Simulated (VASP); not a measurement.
Write the native input for VASP 6.6.1 that does the following.

```
Task                   : single point
Functional             : revPBE
Potentials or basis    : VASP PAW PBE potentials, release 64 (Ga_d)
Cutoff                 : 520 eV
k mesh                 : 15 × 15 × 9
Occupations            : fermi-dirac, width 0.1 eV
Spin                   : no spin polarisation
Dipole correction      : no
Further INCAR settings : ALGO = Normal; EDIFF = 1e-06; NBANDS = 20
```

The structure of Ga lies in POSCAR:

```
Ga
1.0
   -2.6491269943      2.4504513840      1.4651377758
    2.4504513840     -2.6491269943      1.4651377758
    3.1235167099      3.1235167099     -1.8290125200
Ga
2
Direct
    0.9892656099      0.0107343901      0.0000000000
    0.7607343901      0.2392656099      0.5000000000
```

One way to write it, as run:

INCAR

```
PREC = Accurate ; ENCUT = 520
EDIFF = 1E-6 ; ISMEAR = -1
SIGMA = 0.1 ; LREAL = False
LASPH = True ; NELM = 80
ALGO = Normal ; ISIF = 2
LWAVE = False ; LCHARG = False
GGA = RE ; NBANDS = 20
```

KPOINTS

```
Automatic mesh
0
Gamma
  15 15 9
```

Potentials or basis: VASP PAW PBE potentials, release 64 (Ga_d).

Launch:

```sh
$ cat potpaw_PBE.64/Ga_d/POTCAR > POTCAR
$ mpirun -np 1 vasp_std > vasp.out
```

Results of the run:

The pressure is -3.4 GPa and the largest force is 0.013 eV/Å. The band gap on the k mesh is zero (bands 13 and 14 overlap by 6.76 eV).

Caveat: the cell stands under tension; the PAW data sets were made with another functional, which shifts forces and pressure a little.

Run time: 5.2 min on 1 thread of Intel Xeon 8481C, on a shared host, peak memory 0.48 GiB.
